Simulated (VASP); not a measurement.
Input of a VASP 6.6.1 run:

File INCAR:

```
  PREC = Accurate
  ENCUT = 500
  EDIFF = 1E-6
  ISMEAR = 0
  SIGMA = 0.1
  LREAL = F
  LASPH = T
  NELM = 120
  ALGO = Normal
  ISIF = 2
  LWAVE = F
  LCHARG = T
  GGA = PE
  LELF = T
  LVHAR = T
  NBANDS = 56
  GGA_COMPAT = F
```

Contents of KPOINTS:

```
regular mesh
0
Gamma
  3 3 4
```

POSCAR

```
Pd3PtS8
1.0
    7.1487611800      0.0000000000      0.0000000000
   -3.5743805900      6.1910087900      0.0000000000
    0.0000000000      0.0000000000      5.6375031400
Pd Pt S
3 1 8
Direct
    0.5000000000      0.5000000000      0.0000000000
    0.5000000000      0.0000000000      0.0000000000
    0.0000000000      0.5000000000      0.0000000000
    0.0000000000      0.0000000000      0.0000000000
    0.8333333300      0.6666666700      0.7796640400
    0.8333333300      0.1666666700      0.7796640400
    0.3333333300      0.6666666700      0.7796640400
    0.3333333300      0.1666666700      0.7796640400
    0.6666666700      0.8333333300      0.2203359600
    0.6666666700      0.3333333300      0.2203359600
    0.1666666700      0.8333333300      0.2203359600
    0.1666666700      0.3333333300      0.2203359600
```

Potentials or basis: VASP PAW PBE potentials, release 64 (Pd, Pt, S).

Command:

```sh
$ cat potpaw_PBE.64/Pd/POTCAR potpaw_PBE.64/Pt/POTCAR potpaw_PBE.64/S/POTCAR > POTCAR
$ mpirun -np 1 vasp_std > vasp.out
```

(1) Predict the band gap on the k mesh.

(2) Predict the pressure.

Results:

(1) 0.82 eV (least direct gap 0.93 eV).

(2) -1.1 GPa.

Caveat: spin-orbit coupling is left out, which moves the levels of the heavy elements; this functional lacks dispersion, which binds layers or chains, so the pressure and a relaxed spacing across them are unreliable.

Time and hardware: the PBE single point behind this (12 atoms in its input) took 5.8 min on one MPI rank of virtual AMD Turin. The host was shared with other jobs.
